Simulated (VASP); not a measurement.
# BeB15P16 (a cell with a defect) in VASP: single point with PBE

Aim: the single point of BeB15P16 (a cell with a defect) with PBE.

All numbers are computed with VASP 6.6.1; they aren't measurements. Logs are shortened: lines on timing, memory, paths and dates and some standing lists are left out, and cuts for length are marked.

**1. The cell of the first run**

The cell holds a defect, 32 atoms: a = 7.878 Å, b = 7.878 Å, c = 7.878 Å, α = 109.47°, β = 109.47°, γ = 109.47°.

**2. Single point, PBE**

INCAR reads:

```
SYSTEM = BeB15P16
PREC = Accurate
ENCUT = 520
EDIFF = 1E-6
ISMEAR = -1
SIGMA = 0.01
LREAL = Auto
LASPH = .TRUE.
NELM = 120
ALGO = Normal
ISIF = 2
LWAVE = .FALSE.
LCHARG = .FALSE.
GGA = PE
NELECT = 128.0
NBANDS = 86
GGA_COMPAT = .FALSE.
```

KPOINTS reads:

```
Automatic mesh
0
G
  1 1 1
  0 0 0
```

POSCAR reads:

```
BeB15P16
1.0
   -4.5480984036      4.5480984036     -4.5480984036
    4.5480984036      4.5480984036      4.5480984036
    4.5480984036     -4.5480984036     -4.5480984036
B Be P
15 1 16
Direct
   -0.0014958374     -0.0049192296     -0.0013418226
   -0.0015055249      0.2482816381      0.7455641322
   -0.0041288215      0.4987649627      0.4996523827
   -0.0041990412      0.7491201578      0.2491509864
    0.2488960283     -0.0013224223      0.7490858266
    0.2489585718      0.2455318505      0.4996180229
    0.2489380377      0.7492112302     -0.0039120888
    0.5021422898      0.0023252143      0.5023083261
    0.4994338611      0.2455552897      0.2491674403
    0.4993659730      0.4987217230     -0.0039439153
    0.5020520284      0.7518477238      0.7528350045
    0.7489442484     -0.0012667392      0.2491187096
    0.7453232169      0.2483322348     -0.0013181977
    0.7490506970      0.4987926960      0.7491647141
    0.7524878667      0.7517965326      0.5022657308
    0.2489353101      0.4986172912      0.2491983198
    0.0008806244     -0.0004424331      0.7499574667
   -0.0021995584      0.2475735151      0.4971223437
   -0.0102674715      0.4986892689      0.2491168894
   -0.0021468212      0.7467268700     -0.0019030563
    0.2489465772     -0.0021886063      0.5002710350
    0.2489247415      0.2394705875      0.2491386771
    0.2489207951      0.4987464812     -0.0099758368
    0.2488251410      0.7497546980      0.7482327791
    0.5000788052     -0.0021638438      0.2491601809
    0.4968566044      0.2475363970     -0.0020158559
    0.5001238213      0.4987232073      0.7483472293
    0.5080979109      0.7578930527      0.5084460887
    0.7497890016     -0.0003807862      0.0010897965
    0.7498602198      0.2508161304      0.7500064861
    0.7480793568      0.4987529655      0.5002496262
    0.7480513086      0.7498623212      0.2491622612
```

Potentials or basis: VASP PAW PBE potentials, release 64 (B, Be, P).

On the command line:

```console
$ cat potpaw_PBE.64/B/POTCAR potpaw_PBE.64/Be/POTCAR potpaw_PBE.64/P/POTCAR > POTCAR
$ mpirun -np 1 vasp_gam > vasp.out
```

OUTCAR:

```text
SYSTEM = BeB15P16
   PREC = Accurate
   ENCUT = 520
   EDIFF = 1E-6
   ISMEAR = -1
   LREAL = Auto
   LASPH = .TRUE.
   NELM = 120
   ISIF = 2
   GGA = PE
   NELECT = 128.0

 ion  position               nearest neighbor table
   1  0.999  0.995  0.999-  20 1.95  22 1.96  17 1.98  29 1.98
   2  0.998  0.248  0.746-  18 1.95  23 1.96  30 1.98  17 1.98
   3  0.996  0.499  0.500-  31 1.95  19 1.96  24 1.98  18 1.98
   4  0.996  0.749  0.249-  32 1.95  19 1.96  20 1.98  21 1.98
   5  0.249  0.999  0.749-  21 1.96  26 1.96  17 1.96  24 1.96
   6  0.249  0.246  0.500-  21 1.95  22 1.96  18 1.98  27 1.98
[... 24 lines left out ...]
  31  0.748  0.499  0.500-   3 1.95  14 1.96  15 1.98   9 1.98
  32  0.748  0.750  0.249-   4 1.95  12 1.96  10 1.98  15 1.98

  LATTYP: Found a body centered cubic cell.
 ALAT       =     9.0961968072

  Lattice vectors:

 A1 = (  -4.5480984036,   4.5480984036,  -4.5480984036)
 A2 = (   4.5480984036,   4.5480984036,   4.5480984036)
 A3 = (   4.5480984036,  -4.5480984036,  -4.5480984036)

Analysis of symmetry for initial positions (statically):
=====================================================================
 Subroutine PRICEL returns:
 Original cell was already a primitive cell.

 Routine SETGRP: Setting up the symmetry group for a
 body centered cubic supercell.

 Subroutine GETGRP returns: Found  1 space group operations
 (whereof  1 operations were pure point group operations)
 out of a pool of 48 trial point group operations.

The static configuration has the point symmetry C_1 .

Analysis of symmetry for dynamics (positions and initial velocities):
=====================================================================
 Subroutine PRICEL returns:
 Original cell was already a primitive cell.

 Routine SETGRP: Setting up the symmetry group for a
 body centered cubic supercell.

 Subroutine GETGRP returns: Found  1 space group operations
 (whereof  1 operations were pure point group operations)
 out of a pool of 48 trial point group operations.

The dynamic configuration has the point symmetry C_1 .

 Subroutine INISYM returns: Found  1 space group operations
 (whereof  1 operations are pure point group operations),
 and found     1 'primitive' translations

----------------------------------------------------------------------------------------

                                     Primitive cell

  volume of cell :     376.3133

  direct lattice vectors                    reciprocal lattice vectors
    -4.548098404  4.548098404 -4.548098404     0.000000000  0.109936056 -0.109936056
     4.548098404  4.548098404  4.548098404     0.109936056  0.109936056  0.000000000
     4.548098404 -4.548098404 -4.548098404     0.109936056  0.000000000 -0.109936056

  length of vectors
     7.877537513  7.877537513  7.877537513     0.155473061  0.155473061  0.155473061

  position of ions in fractional coordinates (direct lattice)
     0.998504163  0.995080770  0.998658177
     0.998494475  0.248281638  0.745564132
     0.995871179  0.498764963  0.499652383
     0.995800959  0.749120158  0.249150986
     0.248896028  0.998677578  0.749085827
     0.248958572  0.245531851  0.499618023
[... 24 lines left out ...]
     0.748079357  0.498752966  0.500249626
     0.748051309  0.749862321  0.249162261

  ion indices of the primitive-cell ions
   primitive index   ion index
                 1           1
                 2           2
                 3           3
                 4           4
                 5           5
                 6           6
[... 24 lines left out ...]
                31          31
                32          32

----------------------------------------------------------------------------------------

 KPOINTS: Automatic mesh

Automatic generation of k-mesh.
 Grid dimensions read from file:
 generate k-points for:    1    1    1

 Generating k-lattice:

  Cartesian coordinates                     Fractional coordinates (reciprocal lattice)
     0.000000000  0.109936056 -0.109936056     1.000000000  0.000000000  0.000000000
     0.109936056  0.109936056  0.000000000     0.000000000  1.000000000  0.000000000
     0.109936056  0.000000000 -0.109936056     0.000000000  0.000000000  1.000000000

  Length of vectors
     0.155473061  0.155473061  0.155473061

  Shift w.r.t. Gamma in fractional coordinates (k-lattice)
     0.000000000  0.000000000  0.000000000

 Subroutine IBZKPT returns following result:
 ===========================================

 Found      1 irreducible k-points:

 Following reciprocal coordinates:
            Coordinates               Weight
  0.000000  0.000000  0.000000      1.000000
   k-points           NKPTS =      1   k-points in BZ     NKDIM =      1   number of bands    NBANDS=     86
   number of dos      NEDOS =    301   number of ions     NIONS =     32
   total plane-waves  NPLWV = 216000
   dimension x,y,z NGX =    60 NGY =   60 NGZ =   60
   dimension x,y,z NGXF=   120 NGYF=  120 NGZF=  120
   ions per type =              15   1  16
   NGX,Y,Z   is equivalent  to a cutoff of  12.66, 12.66, 12.66 a.u.
   NGXF,Y,Z  is equivalent  to a cutoff of  25.32, 25.32, 25.32 a.u.
 SYSTEM =  BeB15P16
   PREC   = accura    normal or accurate (medium, high low for compatibility)
   ISTART =      0    job   : 0-new  1-cont  2-samecut
   ICHARG =      2    charge: 1-file 2-atom 10-const
   ISPIN  =      1    spin polarized calculation?
   LNONCOLLINEAR =      F non collinear calculations
   LSORBIT =      F    spin-orbit coupling
   LASPH  =      T    aspherical Exc in radial PAW
   ENCUT  =  520.0 eV  38.22 Ry    6.18 a.u.  14.65 14.65 14.65*2*pi/ulx,y,z
   NELM   =    120;   NELMIN=  2; NELMDL= -5     # of ELM steps
   EDIFF  = 0.1E-05   stopping-criterion for ELM
   LREAL  =      T    real-space projection
   EDIFFG = 0.1E-04   stopping-criterion for IOM
   NSW    =      0    number of steps for IOM
   IBRION =     -1    ionic relax: 0-MD 1-quasi-New 2-CG
   NFREE  =      0    steps in history (QN), initial steepest desc. (CG)
   ISIF   =      2    stress and relaxation
   ISYM   =      2    0-nonsym 1-usesym 2-fastsym
   POTIM  = 0.5000    time-step for ionic-motion
   TEBEG  =    0.0;   TEEND  =   0.0 temperature during run
   PSTRESS=    0.0 pullay stress
   NELECT =     128.0000    total number of electrons
   NUPDOWN=      -1.0000    fix difference up-down
   EMIN   =  10.00;   EMAX   =-10.00  energy-range for DOS
   EFERMI =   0.00;   METHOD = LEGACY
   ISMEAR =    -1;   SIGMA  =   0.01  broadening in eV -4-tet -1-fermi 0-gaus
   EFERMI_NEDOS =   21; number of points for ismear=-14 and -15
   IALGO  =     38    algorithm
   IMIX   =      4    mixing-type and parameters
     AMIX     =   0.40;   BMIX     =  1.00
     AMIX_MAG =   1.60;   BMIX_MAG =  1.00
  volume/ion in A,a.u.               =      11.76        79.36
  Fermi-wavevector in a.u.,A,eV,Ry     =   1.142777  2.159536 17.768395  1.305940
  Thomas-Fermi vector in A             =   2.279474
   LORBIT       =      0    0 simple, 1 ext, 2 COOP (PROOUT), +10 PAW based schemes
   GGA     = PE    functional components
   LHFCALC =     F    Hartree Fock is set to
   AEXX    =    0.0000 exact exchange contribution
   IVDW    =     0    specifies the selected vdW correction
   LEPSILON=     F    determine dielectric tensor
   LRPA    =     F    only Hartree local field effects (RPA)
 non-spin polarized calculation
  energy-cutoff  :      520.00
  volume of cell :      376.31
 maximum number of plane-waves:      5075
 NGX is ok and might be reduce to    60
   NGX = 29   NGY = 29   NGZ = 29

 number of electron     128.0000007 magnetization

 Free energy of the ion-electron system (eV)
  ---------------------------------------------------
  ext. energy  EPLUGINS =         0.00000000
  ---------------------------------------------------
  free energy    TOTEN  =      -190.27097527 eV

  energy without entropy =     -190.27097527  energy(sigma->0) =     -190.27097527

 E-fermi :   7.8786     XC(G=0): -10.8645

 val. band max:        7.5984909388   @ k =   0.0000   0.0000   0.0000
 cond. band min:       8.7167217717   @ k =   0.0000   0.0000   0.0000
 fundamental gap:      1.1182308329
 Fermi energy:         7.8785742250

 k-point     1 :       0.0000    0.0000    0.0000
  band No.  band energies     occupation
      1      -8.0212      2.00000
      2      -5.3827      2.00000
      3      -5.3822      2.00000
      4      -5.3346      2.00000
      5      -5.3342      2.00000
      6      -5.3340      2.00000
[... 68 lines left out ...]
     75      11.0881      0.00000
     76      11.0882      0.00000
 [bands above 76 left out]

------------------------ aborting loop because EDIFF is reached ----------------------------------------

  FORCE on cell =-STRESS in cart. coord.  units (eV):
  Direction    XX          YY          ZZ          XY          YZ          ZX
  --------------------------------------------------------------------------------------
  -------------------------------------------------------------------------------------
  Total       21.9237719     21.9244747     21.9237537      0.0291710      0.0054893     -0.0123067
  in kB       93.3418295     93.3448217     93.3417520      0.1241975      0.0233712     -0.0523965
  external PRESSURE =      93.3428011 kB  Pullay stress =       0.0000000 kB

 VOLUME and BASIS-vectors are now :
 -----------------------------------------------------------------------------
  energy-cutoff  :      520.00
  volume of cell :      376.31
      direct lattice vectors                 reciprocal lattice vectors
    -4.548098404  4.548098404 -4.548098404     0.000000000  0.109936056 -0.109936056
     4.548098404  4.548098404  4.548098404     0.109936056  0.109936056  0.000000000
     4.548098404 -4.548098404 -4.548098404     0.109936056  0.000000000 -0.109936056

 POSITION                                       TOTAL-FORCE (eV/Angst)
 -----------------------------------------------------------------------------------
      4.52643      4.52502     -4.55757         0.003034     -0.004599      0.008072
     -0.02114      2.27956     -6.80294        -0.001283     -0.004154      0.001751
      0.01158      4.52528     -4.53336        -0.005219     -0.010006      0.005710
      0.01123      6.80291     -2.25509         0.008844      0.005304      0.003438
      6.81700      2.26717      0.00316         0.002494     -0.002741     -0.002653
      2.25673     -0.02332     -2.28790         0.007378      0.000609      0.000977
[... 24 lines left out ...]
      1.14122      3.39553     -3.40915         0.015626     -0.022977      0.007042
      1.14145      5.67944     -1.12498         0.014857     -0.014666      0.020888
 -----------------------------------------------------------------------------------
    total drift:                                0.003766      0.009671     -0.004351

  FREE ENERGIE OF THE ION-ELECTRON SYSTEM (eV)
  ---------------------------------------------------
  free  energy   TOTEN  =      -190.2709752722 eV

  energy  without entropy=     -190.2709752722  energy(sigma->0) =     -190.27097527
```

It took 71 s on 1 thread of Intel Xeon (Emerald Rapids), shared host; peak memory 0.45 GiB.

Results:

| Item | Value |
| --- | --- |
| Free energy | -190.2710 eV |
| Largest force | 0.040 eV/Å |

Forces on the atoms (eV/Å):
```
B    0.003 -0.005  0.008
B   -0.001 -0.004  0.002
B   -0.005 -0.010  0.006
B    0.009  0.005  0.003
B    0.002 -0.003 -0.003
B    0.007  0.001  0.001
B    0.000  0.003  0.004
B    0.004 -0.003  0.006
B    0.002  0.002  0.003
B   -0.004  0.003 -0.004
B   -0.001 -0.005  0.002
B    0.001  0.002  0.000
B   -0.009 -0.004  0.003
B    0.006 -0.003  0.005
B    0.002  0.004  0.004
Be   0.005  0.007  0.005
P    0.008  0.023 -0.028
P   -0.017  0.014  0.014
P    0.023 -0.021  0.014
P   -0.021 -0.019 -0.008
P   -0.017 -0.019 -0.019
P   -0.023 -0.020 -0.026
P   -0.024  0.023  0.017
P   -0.006  0.030  0.013
P   -0.023 -0.011 -0.021
P    0.015 -0.017  0.016
P   -0.024  0.019  0.017
P    0.013  0.026 -0.017
P    0.023  0.009 -0.030
P    0.020  0.013 -0.013
P    0.016 -0.023  0.007
P    0.015 -0.015  0.021
```

Caveat: the k points lie up to 0.98 Å⁻¹ apart, too coarse for converged energies, forces and pressures; the cell carries a net charge on a neutralising background, which shifts energy and pressure; the cell is charged against a uniform background, so pressure and absolute levels hang on convention.
